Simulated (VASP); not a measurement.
Runs of VASP 6.6.1 on GaB. The structure is that of space group P4/mmm (No. 123), or close to it. The cells are those of the table. 

| level | cell | k mesh | cutoff (eV) | grid for exact exchange (PRECFOCK) | share of exact exchange | screening parameter | gap on the mesh (eV) | pressure (GPa) |
| --- | --- | --- | --- | --- | --- | --- | --- | --- |
| PBE | a = 2.663, b = 2.663, c = 3.170 Å, 2 atoms | 10 × 10 × 8 | 500 | - | - | - | none | 7.3 |
| HF | a = 2.718, b = 2.718, c = 3.236 Å, 2 atoms | 5 × 5 × 4 | 520 | Normal | 1 | - | none | 4.5 |
| PBE-based screened hybrid with 20 % exact exchange | a = 2.718, b = 2.718, c = 3.236 Å, 2 atoms | 5 × 5 × 4 | 520 | Normal | 0.2 | 0.2 1/Å | none | -3.4 |
| r2SCAN50 | a = 2.718, b = 2.718, c = 3.236 Å, 2 atoms | 5 × 5 × 4 | 520 | Normal | 0.5 | - | none | (c) |
| PBE0 | a = 2.689, b = 2.689, c = 3.173 Å, 2 atoms | 5 × 5 × 4 | 420 | Normal | 0.25 | - | none | (a) |
| PBE | a = 2.772, b = 2.772, c = 3.300 Å, 2 atoms | 10 × 10 × 8 | 500 | - | - | - | none | -5.1 |
| HF | a = 2.763, b = 2.763, c = 3.268 Å, 2 atoms | 5 × 5 × 4 | 520 | Normal | 1 | - | none | (b) |
| PBE-based screened hybrid with 25 % exact exchange | a = 2.718, b = 2.718, c = 3.236 Å, 2 atoms | 5 × 5 × 4 | 520 | Normal | 0.25 | 0.2 1/Å | none | -3.9 |

Alike in all rows: task single point; potentials or basis VASP PAW PBE potentials, release 64 (Ga_d, B); no spin polarisation; smearing fermi-dirac 0.05 eV.

Question: Fill in the values left out.

Answer: (a) -0.2; (b) -0.3; (c) -7.6.

Caveats: some runs use coarse meshes; the PAW data sets were made with another functional, which shifts forces and pressure a little (at least some runs); the cell stands under pressure (at least some runs); the cell stands under tension (at least some runs).

A k mesh can miss the band edges, and the runs leave out spin-orbit coupling on Ga.

A gap of «none» marks levels without a gap at the run's occupations.

Time and hardware: 8 timed runs behind this (inputs of 2 atoms) took 15 s to 12 min of wall time each (median 8.1 min), on one MPI rank of various AMD EPYC and Intel Xeon processors. For example: PBE single point (2 runs), 15 to 33 s each; PBE0 single point, 7.4 min; r2SCAN50 single point, 8.6 min; HF single point (2 runs), 9.8 to 12 min each. Launch command: `mpirun -np 1 vasp_std > vasp.out`. Each time covers all that its run computed. The hosts were shared, so the times are rough.
